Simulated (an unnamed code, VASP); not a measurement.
## LuH2 in VASP and in the unnamed code

```
Lu H
1.0
     0.00000    2.47967    2.47967
     2.47967    0.00000    2.47967
     2.47967    2.47967    0.00000
Lu H
1 2
Direct
  0.00000 0.00000 0.00000
  0.25000 0.25000 0.25000
  0.75000 0.75000 0.75000
```

Alike in both runs: task single point; functional r2SCAN; k mesh 14 × 14 × 14; occupations gaussian, width 0.05 eV; no spin polarisation.

|  | VASP | unnamed code |
| --- | --- | --- |
| version | VASP 6.6.1 | unnamed code |
| potentials or method | VASP PAW PBE potentials, release 64 (Lu, H), cutoff 520 eV | scalar-relativistic, plane waves, PAW |
| valence electrons in the cell | 27 | 27 |

```csv
,VASP,unnamed code,unnamed code less VASP
gap on the k mesh at the Fermi level (eV),none,none,-
pressure (GPa),2.6,2.0,-0.61
```

VASP's potentials were made for PBE, not for r2SCAN. A gap of «none» marks a metal or a gap that the smearing closes. With one functional, cell and mesh, what is left measures potentials, basis and numerics.

Spin-orbit coupling is off throughout.

Time and hardware:

|  | VASP | unnamed code |
| --- | --- | --- |
| wall time | not given | 6.5 s |
| run on | 1 core | 1 thread |
| processor | AMD EPYC 9R45 (Zen 5) | Intel Xeon Platinum 8375C (Ice Lake) |
| launch command | `mpirun -np 1 vasp_std > vasp.out` | `dft run input.yaml --threads 1 --pin off --max-ram 2560MiB --backend cpu --events-out ev --progress --plain --runs-dir out` |

Each run was timed once on a shared host, so it is rough. A run may also have computed things that aren't shown. The unnamed code was a development build.
